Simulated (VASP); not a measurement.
# SrHfO (P-6m2) in VASP: relaxation of cell and atoms with PBE

Aim: the relaxation of cell and atoms of SrHfO with PBE.

All numbers are computed with VASP 6.6.1; they aren't measurements. Logs are shortened: lines on timing, memory, paths and dates and some standing lists are left out, and cuts for length are marked.

**1. The cell of the first run**

Symmetry: P-6m2, No. 187, hexagonal system. The conventional cell has a = 4.193 Å, b = 4.193 Å, c = 4.294 Å, α = 90.00°, β = 90.00°, γ = 120.00°. Within 3.3 Å of Sr (site symmetry -6m2) lie 3 O at 2.42 Å and 6 Hf at 3.24 Å. Hf (site symmetry -6m2) has 6 Sr at 3.24 Å and 6 O at 3.24 Å and 8 Hf at 4.19 to 4.29 Å within 4.3 Å. O (site symmetry -6m2) has 3 Sr at 2.42 Å and 6 Hf at 3.24 Å within 3.3 Å.

The cell was generated, and may not be a known phase.

**2. Relaxation of cell and atoms, PBE**

Input file INCAR:

```
PREC = Accurate ; ENCUT = 600
EDIFF = 1E-7 ; ISMEAR = 0
SIGMA = 0.1 ; LREAL = False
LASPH = True ; NELM = 80
ALGO = Normal ; ISIF = 3
LWAVE = False ; LCHARG = False
GGA = PE ; IBRION = 2
NSW = 100 ; EDIFFG = -0.01
```

Input file KPOINTS:

```
regular mesh
0
Gamma
  12 12 12
```

Input file POSCAR:

```
SrHfO
1.0
    4.1925174400      0.0000000000      0.0000000000
   -2.0962587200      3.6308266100      0.0000000000
    0.0000000000      0.0000000000      4.2941667400
Sr Hf O
1 1 1
Direct
    0.3333333300      0.6666666700      0.5000000000
    0.0000000000      0.0000000000      0.0000000000
    0.6666666700      0.3333333300      0.5000000000
```

Potentials or basis: VASP PAW PBE potentials, release 64 (Sr_sv, Hf_pv, O).

Command:

```bash
$ cat potpaw_PBE.64/Sr_sv/POTCAR potpaw_PBE.64/Hf_pv/POTCAR potpaw_PBE.64/O/POTCAR > POTCAR
$ mpirun -np 1 vasp_std > vasp.out
```

OUTCAR:

```text
PREC = Accurate
   ENCUT = 600
   EDIFF = 1E-7
   ISMEAR = 0
   LREAL = False
   LASPH = True
   NELM = 80
   ISIF = 3
   GGA = PE
   IBRION = 2
   NSW = 100
   EDIFFG = -0.01

 ion  position               nearest neighbor table
   1  0.333  0.667  0.500-   3 2.42   3 2.42   3 2.42   2 3.24   2 3.24   2 3.24   2 3.24   2 3.24
                             2 3.24
   2  0.000  0.000  0.000-   1 3.24   1 3.24   1 3.24   1 3.24   1 3.24   1 3.24
   3  0.667  0.333  0.500-   1 2.42   1 2.42   1 2.42

  LATTYP: Found a hexagonal cell.
 ALAT       =     4.1925174400
 C/A-ratio  =     1.0242454090

  Lattice vectors:

 A1 = (   4.1925174400,   0.0000000000,   0.0000000000)
 A2 = (  -2.0962587200,   3.6308266100,   0.0000000000)
 A3 = (   0.0000000000,   0.0000000000,   4.2941667400)

Analysis of symmetry for initial positions (statically):
=====================================================================
 Subroutine PRICEL returns:
 Original cell was already a primitive cell.

 Routine SETGRP: Setting up the symmetry group for a
 hexagonal supercell.

 Subroutine GETGRP returns: Found 12 space group operations
 (whereof 12 operations were pure point group operations)
 out of a pool of 24 trial point group operations.

The static configuration has the point symmetry D_3h.

Analysis of symmetry for dynamics (positions and initial velocities):
=====================================================================
 Subroutine PRICEL returns:
 Original cell was already a primitive cell.

 Routine SETGRP: Setting up the symmetry group for a
 hexagonal supercell.

 Subroutine GETGRP returns: Found 12 space group operations
 (whereof 12 operations were pure point group operations)
 out of a pool of 24 trial point group operations.

The dynamic configuration has the point symmetry D_3h.

 Subroutine INISYM returns: Found 12 space group operations
 (whereof 12 operations are pure point group operations),
 and found     1 'primitive' translations

----------------------------------------------------------------------------------------

                                     Primitive cell

  volume of cell :      65.3671

  direct lattice vectors                    reciprocal lattice vectors
     4.192517440  0.000000000  0.000000000     0.238520177  0.137709688  0.000000000
    -2.096258720  3.630826610  0.000000000     0.000000000  0.275419376  0.000000000
     0.000000000  0.000000000  4.294166740     0.000000000  0.000000000  0.232874050

  length of vectors
     4.192517440  4.192517441  4.294166740     0.275419376  0.275419376  0.232874050

  position of ions in fractional coordinates (direct lattice)
     0.333333330  0.666666670  0.500000000
     0.000000000  0.000000000  0.000000000
     0.666666670  0.333333330  0.500000000

  ion indices of the primitive-cell ions
   primitive index   ion index
                 1           1
                 2           2
                 3           3

----------------------------------------------------------------------------------------

 KPOINTS: regular mesh

Automatic generation of k-mesh.
 Grid dimensions read from file:
 generate k-points for:   12   12   12

 Generating k-lattice:

  Cartesian coordinates                     Fractional coordinates (reciprocal lattice)
     0.019876681  0.011475807  0.000000000     0.083333333  0.000000000  0.000000000
     0.000000000  0.022951615  0.000000000     0.000000000  0.083333333  0.000000000
     0.000000000  0.000000000  0.019406171     0.000000000  0.000000000  0.083333333

  Length of vectors
     0.022951615  0.022951615  0.019406171

  Shift w.r.t. Gamma in fractional coordinates (k-lattice)
     0.000000000  0.000000000  0.000000000

 Subroutine IBZKPT returns following result:
 ===========================================

 Found    133 irreducible k-points:

 Following reciprocal coordinates:
            Coordinates               Weight
  0.000000  0.000000  0.000000      1.000000
  0.083333  0.000000  0.000000      6.000000
  0.166667  0.000000  0.000000      6.000000
  0.250000 -0.000000  0.000000      6.000000
  0.333333  0.000000  0.000000      6.000000
  0.416667 -0.000000  0.000000      6.000000
[... 16 lines left out ...]
  0.250000 -0.000000  0.083333     12.000000
  0.333333  0.000000  0.083333     12.000000
 [... further k-points ...]
   k-points           NKPTS =    133   k-points in BZ     NKDIM =    133   number of bands    NBANDS=     17
   number of dos      NEDOS =    301   number of ions     NIONS =      3
   total plane-waves  NPLWV =  46656
   dimension x,y,z NGX =    36 NGY =   36 NGZ =   36
   dimension x,y,z NGXF=    72 NGYF=   72 NGZF=   72
   ions per type =               1   1   1
   NGX,Y,Z   is equivalent  to a cutoff of  14.28, 14.28, 13.94 a.u.
   NGXF,Y,Z  is equivalent  to a cutoff of  28.55, 28.55, 27.87 a.u.
 SYSTEM =  unknown system
   PREC   = accura    normal or accurate (medium, high low for compatibility)
   ISTART =      0    job   : 0-new  1-cont  2-samecut
   ICHARG =      2    charge: 1-file 2-atom 10-const
   ISPIN  =      1    spin polarized calculation?
   LNONCOLLINEAR =      F non collinear calculations
   LSORBIT =      F    spin-orbit coupling
   LASPH  =      T    aspherical Exc in radial PAW
   ENCUT  =  600.0 eV  44.10 Ry    6.64 a.u.   8.37  8.37  8.58*2*pi/ulx,y,z
   NELM   =     80;   NELMIN=  2; NELMDL= -5     # of ELM steps
   EDIFF  = 0.1E-06   stopping-criterion for ELM
   LREAL  =      F    real-space projection
   EDIFFG = -.1E-01   stopping-criterion for IOM
   NSW    =    100    number of steps for IOM
   IBRION =      2    ionic relax: 0-MD 1-quasi-New 2-CG
   NFREE  =      1    steps in history (QN), initial steepest desc. (CG)
   ISIF   =      3    stress and relaxation
   ISYM   =      2    0-nonsym 1-usesym 2-fastsym
   POTIM  = 0.5000    time-step for ionic-motion
   TEBEG  =    0.0;   TEEND  =   0.0 temperature during run
   PSTRESS=    0.0 pullay stress
   NELECT =      26.0000    total number of electrons
   NUPDOWN=      -1.0000    fix difference up-down
   EMIN   =  10.00;   EMAX   =-10.00  energy-range for DOS
   EFERMI =   0.00;   METHOD = LEGACY
   ISMEAR =     0;   SIGMA  =   0.10  broadening in eV -4-tet -1-fermi 0-gaus
   EFERMI_NEDOS =   21; number of points for ismear=-14 and -15
   IALGO  =     38    algorithm
   IMIX   =      4    mixing-type and parameters
     AMIX     =   0.40;   BMIX     =  1.00
     AMIX_MAG =   1.60;   BMIX_MAG =  1.00
  volume/ion in A,a.u.               =      21.79       147.04
  Fermi-wavevector in a.u.,A,eV,Ry     =   1.203962  2.275159 19.721984  1.449525
  Thomas-Fermi vector in A             =   2.339701
   LORBIT       =      0    0 simple, 1 ext, 2 COOP (PROOUT), +10 PAW based schemes
   GGA     = PE    functional components
   LHFCALC =     F    Hartree Fock is set to
   AEXX    =    0.0000 exact exchange contribution
   IVDW    =     0    specifies the selected vdW correction
   LEPSILON=     F    determine dielectric tensor
   LRPA    =     F    only Hartree local field effects (RPA)
 conjugate gradient relaxation of ions
 non-spin polarized calculation
 Gauss-broadening in eV      SIGMA  =   0.10
  energy-cutoff  :      600.00
  volume of cell :       65.37
 maximum number of plane-waves:      2207
 NGX is ok and might be reduce to    36

--------------------------------------- Ionic step        1  -------------------------------------------

 number of electron      26.0000003 magnetization

 Free energy of the ion-electron system (eV)
  ---------------------------------------------------
  ext. energy  EPLUGINS =         0.00000000
  ---------------------------------------------------
  free energy    TOTEN  =       -16.06944792 eV

  energy without entropy =      -16.04658038  energy(sigma->0) =      -16.05801415

 E-fermi :   3.6403     XC(G=0): -10.0141

 val. band max:        3.6371388754   @ k =   0.1667   0.0833   0.5000
 cond. band min:       3.6439969820   @ k =   0.1667   0.0000   0.3333
 fundamental gap:      0.0068581066
 Fermi energy:         3.6403025366

 k-point     1 :       0.0000    0.0000    0.0000
  band No.  band energies     occupation
      1     -30.5380      2.00000
      2     -28.8938      2.00000
      3     -28.7920      2.00000
      4     -28.7920      2.00000
      5     -13.8215      2.00000
      6     -12.7999      2.00000
[... 9 lines left out ...]
     16       4.2894      0.00000
     17       4.2894      0.00000
[... 443 lines left out ...]
      1     -30.5272      2.00000
      2     -28.8910      2.00000
      3     -28.7995      2.00000
      4     -28.7972      2.00000
      5     -14.6462      2.00000
      6     -12.8036      2.00000
[... 9 lines left out ...]
     16       4.5828      0.00000
     17       4.9197      0.00000

 [... further k-points ...]

------------------------ aborting loop because EDIFF is reached ----------------------------------------

  FORCE on cell =-STRESS in cart. coord.  units (eV):
  Direction    XX          YY          ZZ          XY          YZ          ZX
  --------------------------------------------------------------------------------------
  -------------------------------------------------------------------------------------
  Total        0.2147926      0.2147926      3.2004891      0.0000000     -0.0000000      0.0000000
  in kB        5.2646637      5.2646637     78.4454297      0.0000000     -0.0000000      0.0000000
  external PRESSURE =      29.6582523 kB  Pullay stress =       0.0000000 kB
[... 92 lines left out ...]
  FREE ENERGIE OF THE ION-ELECTRON SYSTEM (eV)
  ---------------------------------------------------
  free  energy   TOTEN  =       -16.4054100872 eV

  energy  without entropy=      -16.3820402264  energy(sigma->0) =      -16.39372516

[... ionic steps 4 to 7 ...]

--------------------------------------- Ionic step        8  -------------------------------------------

 number of electron      25.9999998 magnetization

------------------------ aborting loop because EDIFF is reached ----------------------------------------

  FORCE on cell =-STRESS in cart. coord.  units (eV):
  Direction    XX          YY          ZZ          XY          YZ          ZX
  --------------------------------------------------------------------------------------
  -------------------------------------------------------------------------------------
  Total       -1.7418403     -1.7418403     -0.9235420      0.0000000      0.0000000      0.0000000
  in kB      -34.1760019    -34.1760019    -18.1204742      0.0000000      0.0000000      0.0000000
  external PRESSURE =     -28.8241594 kB  Pullay stress =       0.0000000 kB
[... 59 lines left out ...]
  energy  without entropy=      -16.9148178482  energy(sigma->0) =      -16.92604981

--------------------------------------- Ionic step       10  -------------------------------------------

 number of electron      25.9999996 magnetization

 Free energy of the ion-electron system (eV)
  ---------------------------------------------------
  ext. energy  EPLUGINS =         0.00000000
  ---------------------------------------------------
  free energy    TOTEN  =       -16.93793735 eV

  energy without entropy =      -16.91569653  energy(sigma->0) =      -16.92681694

 E-fermi :   2.2135     XC(G=0):  -9.2071

 val. band max:        2.2097516654   @ k =   0.2500  -0.0000   0.2500
 cond. band min:       2.2142001780   @ k =   0.0000   0.0000   0.4167
 fundamental gap:      0.0044485127
 Fermi energy:         2.2135399973

 k-point     1 :       0.0000    0.0000    0.0000
  band No.  band energies     occupation
      1     -30.9194      2.00000
      2     -30.3421      2.00000
      3     -30.0425      2.00000
      4     -30.0425      2.00000
      5     -14.5487      2.00000
      6     -13.2757      2.00000
[... 9 lines left out ...]
     16       3.6782      0.00000
     17       3.6782      0.00000
[... 443 lines left out ...]
      1     -30.8658      2.00000
      2     -30.3367      2.00000
      3     -30.0866      2.00000
      4     -30.0540      2.00000
      5     -15.8323      2.00000
      6     -13.2034      2.00000
[... 9 lines left out ...]
     16       3.2677      0.00000
     17       4.1883      0.00000

 [... further k-points ...]

------------------------ aborting loop because EDIFF is reached ----------------------------------------

  FORCE on cell =-STRESS in cart. coord.  units (eV):
  Direction    XX          YY          ZZ          XY          YZ          ZX
  --------------------------------------------------------------------------------------
  -------------------------------------------------------------------------------------
  Total        0.0221948      0.0221948     -0.0073323     -0.0000000      0.0000000      0.0000000
  in kB        0.4598976      0.4598976     -0.1519327     -0.0000000      0.0000000      0.0000000
  external PRESSURE =       0.2559541 kB  Pullay stress =       0.0000000 kB
[... 18 lines left out ...]
  FREE ENERGIE OF THE ION-ELECTRON SYSTEM (eV)
  ---------------------------------------------------
  free  energy   TOTEN  =       -16.9379373540 eV

  energy  without entropy=      -16.9156965342  energy(sigma->0) =      -16.92681694

 reached required accuracy - stopping structural energy minimisation
```

Run time: 16 min. Hardware: 1 thread of AMD EPYC 9R45 (Zen 5), shared host; peak memory 0.36 GiB.

What came out:

| Property | Result |
| --- | --- |
| Free energy | -16.9379 eV |
| Relaxed volume | 25.77 Å³/atom |
| Relaxed cell | a = 3.882 Å, b = 3.882 Å, c = 5.925 Å, α = 90.00°, β = 90.00°, γ = 120.00° |
| Space group after relaxing (to 0.1 Å) | P-6m2 (No. 187) |
| Energy gained by relaxing | 289.5 meV/atom |
| Ionic steps | 10 |
| Pressure after relaxing | 0.0 GPa |
| Band gap on the k mesh | zero (bands 13 and 14 overlap by 0.31 eV) |

Step by step:
```
step  energy change (eV)  largest force (eV/Å)  pressure (GPa)  volume (Å³)
   1              0.0000                0.0000            2.97        65.37
   2             -0.1430                0.0000            0.58        69.21
   3             -0.3360                0.0000           -4.69        81.02
   4             -0.4052                0.0000           -4.78        81.62
   5             -0.5929                0.0000           -4.91        83.21
   6             -0.7534                0.0000           -4.28        85.38
   7             -0.7502                0.0000           -4.60        84.91
   8             -0.8275                0.0000           -2.88        81.66
   9             -0.8678                0.0000           -0.40        77.88
  10             -0.8685                0.0000            0.03        77.32
```

Final structure:
```
CELL_PARAMETERS angstrom
3.88191 0.00000 0.00000
-1.94095 3.36183 0.00000
0.00000 0.00000 5.92489
ATOMIC_POSITIONS crystal
Sr 0.33333 0.66667 0.50000
Hf 0.00000 0.00000 0.00000
O 0.66667 0.33333 0.50000
```

Levels at points of the mesh, in eV from the Fermi level:
```
           k point  band 9  band 10  band 11  band 12  band 13  band 14  band 15  band 16  band 17
(0.00, 0.00, 0.00)   -4.37    -2.82    -2.82    -2.43    -0.30     0.71     0.71     1.46     1.46
(0.50, 0.00, 0.00)   -2.93    -2.87    -1.63    -1.60     0.08     0.27     0.33     0.91     2.64
(0.00, 0.00, 0.50)   -4.32    -2.84    -2.84    -1.70     0.08     0.63     0.63     0.67     1.61
(0.50, 0.00, 0.50)   -3.20    -2.63    -1.61    -1.29    -0.52     0.07     1.12     1.22     2.63
```

Caveat: the volume moved by over 15 % at a fixed basis, so the end points are rough; spin-orbit coupling is left out, which moves the levels of the heavy elements.
